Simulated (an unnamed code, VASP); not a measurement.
Two plane-wave programs on GaN

The input INCAR:

```
SYSTEM = GaN
PREC = Accurate ; ENCUT = 520
EDIFF = 1E-7 ; ISMEAR = 0
SIGMA = 0.05 ; LREAL = .False.
LASPH = .True. ; NELM = 80
ALGO = Normal ; ISIF = 2
LWAVE = .False. ; LCHARG = .False.
GGA = PE ; NBANDS = 46
```

File KPOINTS:

```
Automatic mesh
0
Gamma
  10 10 3
  0 0 0
```

The input POSCAR:

```
GaN
1.0
   -3.2184289111      0.0000000000      0.0000000000
   -1.6092144555     -2.7872411973      0.0000000000
   -3.2185898325     -1.8582537063     10.4860608832
Ga N
4 4
Direct
    0.2294509105      0.2294509105      0.1558158435
   -0.1038990895     -0.1038990895      0.6558158435
    0.0627592438      0.0627592438      0.9058158435
    0.3961092438      0.3961092438      0.4058158435
   -0.2294842438     -0.2294842438      0.8441841565
    0.1038657562      0.1038657562      0.3441841565
    0.6038740895      0.6038740895      0.0941841565
    0.2705240895      0.2705240895      0.5941841565
```

Input for the unnamed code:

```yaml
crystal:
  lattice:
    - [-3.2184289111, 0.0, 0.0]
    - [-1.6092144555, -2.7872411973, 0.0]
    - [-3.2185898325, -1.8582537063, 10.4860608832]
  atoms:
    - { symbol: Ga, position: [0.2294509105, 0.2294509105, 0.1558158435] }
    - { symbol: Ga, position: [-0.1038990895, -0.1038990895, 0.6558158435] }
    - { symbol: Ga, position: [0.0627592438, 0.0627592438, 0.9058158435] }
    - { symbol: Ga, position: [0.3961092438, 0.3961092438, 0.4058158435] }
    - { symbol: "N", position: [-0.2294842438, -0.2294842438, 0.8441841565] }
    - { symbol: "N", position: [0.1038657562, 0.1038657562, 0.3441841565] }
    - { symbol: "N", position: [0.6038740895, 0.6038740895, 0.0941841565] }
    - { symbol: "N", position: [0.2705240895, 0.2705240895, 0.5941841565] }
basis:
  ecutwfc: 420
kpoints:
  mp_grid: { grid: [10, 10, 3] }
hamiltonian:
  xc: pbe
scf:
  occupations: { method: gaussian, width: 0.05 }
output:
  forces: true
  stress: true
  eigenvalues: true
```

Alike in both runs: task single point; functional PBE; k mesh 10 × 10 × 3; occupations gaussian, width 0.05 eV; no spin polarisation.

|  | VASP | unnamed code |
| --- | --- | --- |
| version | VASP 6.6.1 | unnamed code |
| potentials or method | VASP PAW PBE potentials, release 64 (Ga_d, N), cutoff 520 eV | scalar-relativistic, plane waves, PAW |
| valence electrons in the cell | 72 | 72 |

The unnamed code gave:

```
gap on the k mesh at the Fermi level (eV)                     : 0.57
least direct gap on the mesh (eV)                             : 0.57
pressure (GPa)                                                : -0.3
traceless stress, the component that is largest in VASP (GPa) : 7.32
rms of the force components (eV/Å)                            : 0.245
```

Q: Estimate VASP's values.

A: gap on the k mesh at the Fermi level (eV): 0.57; least direct gap on the mesh (eV): 0.57; pressure (GPa): -0.1; traceless stress, the component that is largest in VASP (GPa): 7.28; rms of the force components (eV/Å): 0.244.

Atom by atom the forces differ by 0.002 eV/Å (rms over components). The functional is the same, so the differences come from potentials, cutoffs and numerics.

Cost of the runs:

|  | unnamed code | VASP |
| --- | --- | --- |
| wall time | 16 s | not given |
| run on | 2 threads | 1 core |
| processor | Arm Neoverse V1 | Intel Xeon Platinum 8488C (Sapphire Rapids) |
| launch command | `dft run input.yaml --threads 2 --pin off --max-ram 5120MiB --backend cpu --events-out ev --progress --plain --runs-dir out` | `mpirun -np 1 vasp_std > vasp.out` |

Each run was timed once on a host shared with other jobs, which can slow it. A time includes anything else that the run computed. The unnamed code was a development build. These times show the scale of the cost.
